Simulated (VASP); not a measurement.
Runs of VASP 6.6.1 on P. The structure is that of space group R-3m (No. 166), or close to it. The cells are those of the table. 

| cell | gap on the mesh (eV) | pressure (GPa) | largest force (eV/Å) |
| --- | --- | --- | --- |
| a = 3.599 Å, angles 55.4°, 2 atoms | none | (a) | 0.60 |
| a = 3.678 Å, angles 54.1°, 2 atoms | none | 7.5 | 0.33 |
| a = 3.639 Å, angles 54.8°, 2 atoms | none | 8.8 | 0.48 |
| a = 3.615 Å, angles 56.1°, 2 atoms | none | 5.9 | 0.44 |

Alike in all rows: task single point; level r2SCAN; potentials or basis VASP PAW PBE potentials, release 64 (P); no spin polarisation; k mesh 18 × 18 × 18; cutoff (eV) 520; smearing gaussian 0.15 eV.

Task: Fill in the values left out.

Result: (a) 10.2.

Caveats: the PAW data sets were made with another functional, which shifts forces and pressure a little; the stress differs along the axes, from 7 to 12 GPa (at least some runs); the stress differs along the axes, from 3 to 9 GPa (at least some runs); the stress differs along the axes, from 5 to 11 GPa (at least some runs); the cell stands under pressure (at least some runs).

A gap of «none» marks levels without a gap at the run's occupations.

Run times: 4 timed runs behind this (r2SCAN single point; inputs of 2 atoms) needed 6.4 to 8.4 min of wall time each, on one MPI rank of Intel Xeon 6975P-C (Granite Rapids). Launch command: `mpirun -np 1 vasp_std > vasp.out`. The hosts were shared with other jobs, which can slow a run.
